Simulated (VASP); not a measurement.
# Rb (Im-3m) in VASP: a series of runs

Rb is run at these levels: PBEsol; tasks: single point.

Everything below comes from runs of VASP 6.6.1. Logs are shortened: lines on timing, memory, paths and dates and some standing lists are left out, and cuts for length are marked.

**1. The cell of the first run**

The structure is cubic, space group Im-3m (No. 229). Conventional cell: a = 5.565 Å, b = 5.565 Å, c = 5.565 Å, α = 90.00°, β = 90.00°, γ = 90.00°.

**2. Single point, PBEsol**

INCAR reads:

```
PREC = Accurate
ENCUT = 520
EDIFF = 1E-6
ISMEAR = 0
SIGMA = 0.1
LREAL = False
LASPH = True
NELM = 100
ALGO = Normal
ISIF = 2
LWAVE = False
LCHARG = False
GGA = PS
NBANDS = 10
```

KPOINTS reads:

```
regular mesh
0
Gamma
  10 10 10
```

POSCAR reads:

```
Rb
1.0
   -2.7824059495      2.7824059495      2.7824059495
    2.7824059495     -2.7824059495      2.7824059495
    2.7824059495      2.7824059495     -2.7824059495
Rb
1
Direct
    0.0000000000      0.0000000000      0.0000000000
```

Potentials or basis: VASP PAW PBE potentials, release 64 (Rb_sv).

Command:

```bash
> cat potpaw_PBE.64/Rb_sv/POTCAR > POTCAR
> mpirun -np 1 vasp_std > vasp.out
```

OUTCAR:

```text
PREC = Accurate
   ENCUT = 520
   EDIFF = 1E-6
   ISMEAR = 0
   LREAL = False
   LASPH = True
   NELM = 100
   ISIF = 2
   GGA = PS

 ion  position               nearest neighbor table
   1  0.000  0.000  0.000-

  LATTYP: Found a body centered cubic cell.
 ALAT       =     5.5648118990

  Lattice vectors:

 A1 = (  -2.7824059495,   2.7824059495,   2.7824059495)
 A2 = (   2.7824059495,  -2.7824059495,   2.7824059495)
 A3 = (   2.7824059495,   2.7824059495,  -2.7824059495)

Analysis of symmetry for initial positions (statically):
=====================================================================
 Subroutine PRICEL returns:
 Original cell was already a primitive cell.

 Routine SETGRP: Setting up the symmetry group for a
 body centered cubic supercell.

 Subroutine GETGRP returns: Found 48 space group operations
 (whereof 48 operations were pure point group operations)
 out of a pool of 48 trial point group operations.

The static configuration has the point symmetry O_h .

Analysis of symmetry for dynamics (positions and initial velocities):
=====================================================================
 Subroutine PRICEL returns:
 Original cell was already a primitive cell.

 Routine SETGRP: Setting up the symmetry group for a
 body centered cubic supercell.

 Subroutine GETGRP returns: Found 48 space group operations
 (whereof 48 operations were pure point group operations)
 out of a pool of 48 trial point group operations.

The dynamic configuration has the point symmetry O_h .

 Subroutine INISYM returns: Found 48 space group operations
 (whereof 48 operations are pure point group operations),
 and found     1 'primitive' translations

----------------------------------------------------------------------------------------

                                     Primitive cell

  volume of cell :      86.1631

  direct lattice vectors                    reciprocal lattice vectors
    -2.782405950  2.782405950  2.782405950     0.000000000  0.179700593  0.179700593
     2.782405950 -2.782405950  2.782405950     0.179700593  0.000000000  0.179700593
     2.782405950  2.782405950 -2.782405950     0.179700593  0.179700593  0.000000000

  length of vectors
     4.819268472  4.819268472  4.819268472     0.254135016  0.254135016  0.254135016

  position of ions in fractional coordinates (direct lattice)
     0.000000000  0.000000000  0.000000000

  ion indices of the primitive-cell ions
   primitive index   ion index
                 1           1

[... 72 lines left out ...]
   LREAL  =      F    real-space projection
   EDIFFG = 0.1E-04   stopping-criterion for IOM
   NSW    =      0    number of steps for IOM
   IBRION =     -1    ionic relax: 0-MD 1-quasi-New 2-CG
   NFREE  =      0    steps in history (QN), initial steepest desc. (CG)
   ISIF   =      2    stress and relaxation
   ISYM   =      2    0-nonsym 1-usesym 2-fastsym
   POTIM  = 0.5000    time-step for ionic-motion
   TEBEG  =    0.0;   TEEND  =   0.0 temperature during run
   PSTRESS=    0.0 pullay stress
   NELECT =       9.0000    total number of electrons
   NUPDOWN=      -1.0000    fix difference up-down
   EMIN   =  10.00;   EMAX   =-10.00  energy-range for DOS
   EFERMI =   0.00;   METHOD = LEGACY
   ISMEAR =     0;   SIGMA  =   0.10  broadening in eV -4-tet -1-fermi 0-gaus
   EFERMI_NEDOS =   21; number of points for ismear=-14 and -15
   IALGO  =     38    algorithm
   IMIX   =      4    mixing-type and parameters
     AMIX     =   0.40;   BMIX     =  1.00
     AMIX_MAG =   1.60;   BMIX_MAG =  1.00
  volume/ion in A,a.u.               =      86.16       581.46
  Fermi-wavevector in a.u.,A,eV,Ry     =   0.770990  1.456959  8.087642  0.594425
  Thomas-Fermi vector in A             =   1.872312
   LORBIT       =      0    0 simple, 1 ext, 2 COOP (PROOUT), +10 PAW based schemes
   GGA     = PS    functional components
   LHFCALC =     F    Hartree Fock is set to
   AEXX    =    0.0000 exact exchange contribution
   IVDW    =     0    specifies the selected vdW correction
   LEPSILON=     F    determine dielectric tensor
   LRPA    =     F    only Hartree local field effects (RPA)
 non-spin polarized calculation
 Gauss-broadening in eV      SIGMA  =   0.10
  energy-cutoff  :      520.00
  volume of cell :       86.16
 maximum number of plane-waves:      2382
   NGX = 17   NGY = 17   NGZ = 17

 number of electron       9.0000000 magnetization

 Free energy of the ion-electron system (eV)
  ---------------------------------------------------
  ext. energy  EPLUGINS =         0.00000000
  ---------------------------------------------------
  free energy    TOTEN  =        -1.02418095 eV

  energy without entropy =       -1.01794132  energy(sigma->0) =       -1.02106113

 E-fermi :   0.0708     XC(G=0):  -5.6587

 val. band max:        0.0690192318   @ k =  -0.3000   0.4000   0.2000
 cond. band min:       0.1524959715   @ k =  -0.4000   0.4000   0.2000
 fundamental gap:      0.0834767397
 Fermi energy:         0.0708324113

 k-point     1 :       0.0000    0.0000    0.0000
  band No.  band energies     occupation
      1     -28.7594      2.00000
      2     -12.8004      2.00000
      3     -12.8004      2.00000
      4     -12.8004      2.00000
      5      -1.9811      2.00000
      6       3.7982      0.00000
      7       3.7982      0.00000
      8       3.7982      0.00000
      9       4.7838      0.00000
     10       4.7838      0.00000
[... 287 lines left out ...]
 k-point    24 :      -0.3000    0.3000    0.1000
  band No.  band energies     occupation
      1     -28.7553      2.00000
      2     -12.8759      2.00000
      3     -12.8298      2.00000
      4     -12.8092      2.00000
      5      -0.8267      2.00000
      6       2.2091      0.00000
      7       3.0021      0.00000
      8       3.9020      0.00000
      9       4.7979      0.00000
     10       5.2385      0.00000

 [... further k-points ...]
[... 5 lines left out ...]
  --------------------------------------------------------------------------------------
  -------------------------------------------------------------------------------------
  Total        0.0070256      0.0070256      0.0070256      0.0000000     -0.0000000      0.0000000
  in kB        0.1306391      0.1306391      0.1306391      0.0000000     -0.0000000      0.0000000
  external PRESSURE =       0.1306391 kB  Pullay stress =       0.0000000 kB

 VOLUME and BASIS-vectors are now :
 -----------------------------------------------------------------------------
  energy-cutoff  :      520.00
  volume of cell :       86.16
      direct lattice vectors                 reciprocal lattice vectors
    -2.782405950  2.782405950  2.782405950     0.000000000  0.179700593  0.179700593
     2.782405950 -2.782405950  2.782405950     0.179700593  0.000000000  0.179700593
     2.782405950  2.782405950 -2.782405950     0.179700593  0.179700593  0.000000000

 POSITION                                       TOTAL-FORCE (eV/Angst)
 -----------------------------------------------------------------------------------
      0.00000      0.00000      0.00000        -0.000000      0.000000      0.000000
 -----------------------------------------------------------------------------------
    total drift:                               -0.000000      0.000000      0.000000

  FREE ENERGIE OF THE ION-ELECTRON SYSTEM (eV)
  ---------------------------------------------------
  free  energy   TOTEN  =        -1.0241809546 eV

  energy  without entropy=       -1.0179413152  energy(sigma->0) =       -1.02106113
```

It took 16 s on 1 thread of Intel Xeon Platinum 8488C (Sapphire Rapids), shared host; peak memory 0.21 GiB.

What came out:

```yaml
Free_energy: -1.0242 eV
Pressure: 0.0 GPa
```

Levels at points of the mesh, in eV from the Fermi level:
| k point | band 2 | band 3 | band 4 | band 5 | band 6 | band 7 | band 8 | band 9 |
| --- | --- | --- | --- | --- | --- | --- | --- | --- |
| (0.00, 0.00, 0.00) | -12.87 | -12.87 | -12.87 | -2.05 | 3.73 | 3.73 | 3.73 | 4.71 |
| (0.50, 0.00, 0.00) | -12.99 | -12.91 | -12.87 | 0.22 | 0.82 | 2.59 | 4.37 | 5.31 |
| (0.50, 0.50, 0.50) | -12.95 | -12.95 | -12.95 | 1.22 | 1.22 | 3.38 | 3.38 | 3.38 |

Caveat: the PAW data sets were made with another functional, which shifts forces and pressure a little.

**3. Single point, PBEsol**

INCAR reads:

```
SYSTEM = Rb
  PREC = Accurate
  ENCUT = 520
  EDIFF = 1E-6
  ISMEAR = 0
  SIGMA = 0.1
  LREAL = .False.
  LASPH = .True.
  NELM = 80
  ALGO = Fast
  ISIF = 2
  LWAVE = .False.
  LCHARG = .False.
  GGA = PS
  NBANDS = 10
```

KPOINTS reads:

```
regular mesh
0
Gamma
  12 12 12
  0 0 0
```

POSCAR is that of step 2.

Potentials or basis: VASP PAW PBE potentials, release 64 (Rb_sv).

Command:

```bash
> cat potpaw_PBE.64/Rb_sv/POTCAR > POTCAR
> mpirun -np 1 vasp_std > vasp.out
```

It took 27 s on 1 thread of Intel Xeon Platinum 8488C (Sapphire Rapids), shared host; peak memory 0.22 GiB.

It converged, with:

```yaml
Free_energy: -1.0259 eV
Pressure: 0.0 GPa
```

Levels at points of the mesh, in eV from the Fermi level:
```tsv
k point	band 1	band 2	band 3	band 4	band 5	band 6	band 7	band 8	band 9
(0.00, 0.00, 0.00)	-28.82	-12.86	-12.86	-12.86	-2.04	3.74	3.74	3.74	4.72
(0.50, 0.00, 0.00)	-28.81	-12.98	-12.90	-12.86	0.23	0.83	2.60	4.39	5.33
(0.50, 0.50, 0.50)	-28.81	-12.94	-12.94	-12.94	1.24	1.24	3.39	3.39	3.39
```

Caveat: the PAW data sets were made with another functional, which shifts forces and pressure a little.
